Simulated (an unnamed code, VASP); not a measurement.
**One calculation of AlH8, two programs**

INCAR

```
SYSTEM = AlH8
ALGO = Normal
EDIFF = 1E-6
EDIFFG = -0.04
ENCUT = 600
GGA = PE
IBRION = 2
ISIF = 3
ISMEAR = 0
LASPH = .TRUE.
LCHARG = .FALSE.
LREAL = .FALSE.
LWAVE = .FALSE.
NELM = 100
NSW = 90
PREC = Accurate
SIGMA = 0.1
```

KPOINTS

```
k-points
0
G
  6 6 6
  0 0 0
```

The input POSCAR:

```
AlH8
1.0
   -3.4093735100      3.4093735100      1.5955304900
    3.4093735100     -3.4093735100      1.5955304900
    3.4093735100      3.4093735100     -1.5955304900
Al H
1 8
Direct
    0.0000000000      0.0000000000      0.0000000000
    0.3381524400      0.3381524400      0.6763048800
    0.6618475600      0.6618475600      0.3236951200
    0.6618475600      0.3381524400      0.0000000000
    0.0000000000      0.6707217700      0.6707217700
    0.3292782300      0.0000000000      0.3292782300
    0.6707217700      0.0000000000      0.6707217700
    0.0000000000      0.3292782300      0.3292782300
    0.3381524400      0.6618475600      0.0000000000
```

Input for the unnamed code:

```yaml
crystal:
  lattice:
    - [-3.40937351, 3.40937351, 1.59553049]
    - [3.40937351, -3.40937351, 1.59553049]
    - [3.40937351, 3.40937351, -1.59553049]
  atoms:
    - { symbol: Al, position: [0.0, 0.0, 0.0] }
    - { symbol: H, position: [0.33815244, 0.33815244, 0.67630488] }
    - { symbol: H, position: [0.66184756, 0.66184756, 0.32369512] }
    - { symbol: H, position: [0.66184756, 0.33815244, 0.0] }
    - { symbol: H, position: [0.0, 0.67072177, 0.67072177] }
    - { symbol: H, position: [0.32927823, 0.0, 0.32927823] }
    - { symbol: H, position: [0.67072177, 0.0, 0.67072177] }
    - { symbol: H, position: [0.0, 0.32927823, 0.32927823] }
    - { symbol: H, position: [0.33815244, 0.66184756, 0.0] }
basis:
  ecutwfc: 420
kpoints:
  mp_grid: { grid: [6, 6, 6] }
hamiltonian:
  xc: pbe
scf:
  occupations: { method: gaussian, width: 0.1 }
  lower_state_search: "off"
output:
  forces: true
  stress: true
  eigenvalues: true
relax:
  adjacent_minimum: "off"
  f_tol: 0.04
  max_steps: 70
  cell: { stress_tol: 0.4 }
```

Change from the starting cell: species swapped into the TiPt8 type (I4/mmm, No. 139).

Alike in both runs: task relaxation of cell and atoms; functional PBE; k mesh 6 × 6 × 6; occupations gaussian, width 0.1 eV; no spin polarisation.

|  | VASP | unnamed code |
| --- | --- | --- |
| version | VASP 6.6.1 | unnamed code |
| potentials or method | VASP PAW PBE potentials, release 64 (Al, H) | scalar-relativistic, plane waves, PAW |
| plane-wave cutoff (eV) | 600 | 420 |
| valence electrons in the cell | 11 | 11 |

```csv
,VASP,unnamed code,unnamed code less VASP
"gap on the k mesh at the Fermi level, each at its own relaxed structure (eV)",none,none,-
relaxed volume (Å³/atom),13.92,9.50,-4.426
relaxed length of the cell vector where the two differ most in proportion (Å),5.662,5.273,-0.3891
```

A gap of «none» marks a metal or a gap that the smearing closes. One of these differences is far larger than is usual between the two programs; its cause wasn't traced.

The k mesh is coarse, so the values compare programs but aren't converged. Noted on VASP's run: the volume moved by over 15 %.

Run times:

|  | unnamed code | VASP |
| --- | --- | --- |
| wall time | 77 s | not given |
| run on | 1 thread | 1 core |
| processor | Arm Neoverse N1 | Intel Xeon Platinum 8559C (Emerald Rapids) |
| launch command | `dft run input.yaml --threads 1 --pin off --max-ram 2560MiB --backend cpu --events-out ev --progress --plain --runs-dir out` | `mpirun -np 1 vasp_std > vasp.out` |

Each time is that of a single run on a host shared with other jobs, which can slow it. The unnamed code's time covers its whole relaxation, of 19 steps. The unnamed code was a development build.
